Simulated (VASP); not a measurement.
CuNi3, 4 atoms in the cell. Symmetry: I4/mmm, No. 139, tetragonal system. The conventional cell has a = 3.489 Å, b = 3.489 Å, c = 6.892 Å, α = 90.00°, β = 90.00°, γ = 90.00°. Within 3.2 Å of Cu (site symmetry 4/mmm) lie 12 Ni at 2.45 to 2.47 Å. Ni (site symmetry 4/mmm) has 8 Ni at 2.45 Å and 4 Cu at 2.47 Å within 3.2 Å. Ni (site symmetry -4m2) has 4 Cu at 2.45 Å and 8 Ni at 2.45 to 2.47 Å within 3.2 Å. 

- Program: VASP 6.6.1
- Task: single point
- Functional: PBEsol
- Potentials or basis: VASP PAW PBE potentials, release 64 (Cu, Ni)
- Cutoff: 520 eV
- k mesh: 11 × 11 × 11
- Occupations: fermi-dirac, width 0.05 eV
- Spin: collinear spin, ferromagnetic start
- Starting moments: [0.6, 1.0, 1.0, 1.0] μB
- Dipole correction: no
- Further INCAR settings: ALGO = Normal; EDIFF = 1e-06; NBANDS = 32

Potentials or basis: VASP PAW PBE potentials, release 64 (Cu, Ni).

Launch:

```bash
$ cat potpaw_PBE.64/Cu/POTCAR potpaw_PBE.64/Ni/POTCAR > POTCAR
$ mpirun -np 1 vasp_std > vasp.out
```

Hardware: 1 thread of Intel(R) Xeon(R) Processor (Emerald Rapids), on a shared host.

Question: Estimate the wall time of this run.

Answer: Wall time 6.3 min on 1 thread of Intel(R) Xeon(R) Processor (Emerald Rapids), with other jobs on the host, peak memory 0.38 GiB. Counts: scf iterations 15, k points 126.
